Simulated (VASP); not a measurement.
## Cs2AgS2: single point with PBE

Crystal: Cs2AgS2.

```xyz
10
Lattice="0.0000 0.0000 6.7262 7.6369 0.0000 0.0000 3.8184 7.2067 -3.3631" Properties=species:S:1:pos:R:3 pbc="T T T"
Ag    0.0000    0.0000    1.6815
Ag    0.0000    0.0000    5.0446
S     5.1969    5.7955    3.3631
S     6.2584    1.4112    0.0000
S     1.3785    1.4112    3.3631
S    10.0768    5.7955    0.0000
Cs    2.5949    2.1456    0.0000
Cs    8.8604    5.0611    3.3631
Cs    6.4134    5.0611    0.0000
Cs    5.0419    2.1456    3.3631
```

| Item | Value |
| --- | --- |
| Program | VASP 6.6.1 |
| Task | single point |
| Functional | PBE |
| Potentials or basis | VASP PAW PBE potentials, release 64 (Ag, S, Cs_sv) |
| Cutoff | 500 eV |
| k mesh | 3 × 3 × 3 |
| Occupations | fermi-dirac, width 0.05 eV |
| Spin | no spin polarisation |

```json
{"Pressure": "-1.2 GPa", "Largest force": "0.239 eV/Å", "Band gap on the k mesh": "zero (bands 41 and 42 overlap by 0.11 eV)"}
```

Forces in eV/Å, atoms in the order of the input:
```
Ag   0.000  0.000  0.000
Ag   0.000  0.000  0.000
S   -0.095  0.106  0.000
S    0.095 -0.106  0.000
S   -0.095 -0.106  0.000
S    0.095  0.106  0.000
Cs  -0.188 -0.149  0.000
Cs   0.188  0.149  0.000
Cs  -0.188  0.149  0.000
Cs   0.188 -0.149  0.000
```

Stress tensor (GPa, compression positive):
```
-1.36  0.00  0.00
 0.00 -1.47  0.00
 0.00  0.00 -0.80
```

Levels at points of the mesh, in eV from the Fermi level:
```tsv
k point	band 39	band 40	band 41	band 42	band 43	band 44
(0.00, 0.00, 0.00)	-0.46	0.04	0.08	0.10	2.07	3.83
```

Wall time 4.3 min on 1 thread of Intel(R) Xeon(R) Processor (Emerald Rapids), on a shared host, peak memory 0.5 GiB.

Caveat: spin-orbit coupling is left out, which moves the levels of the heavy elements.
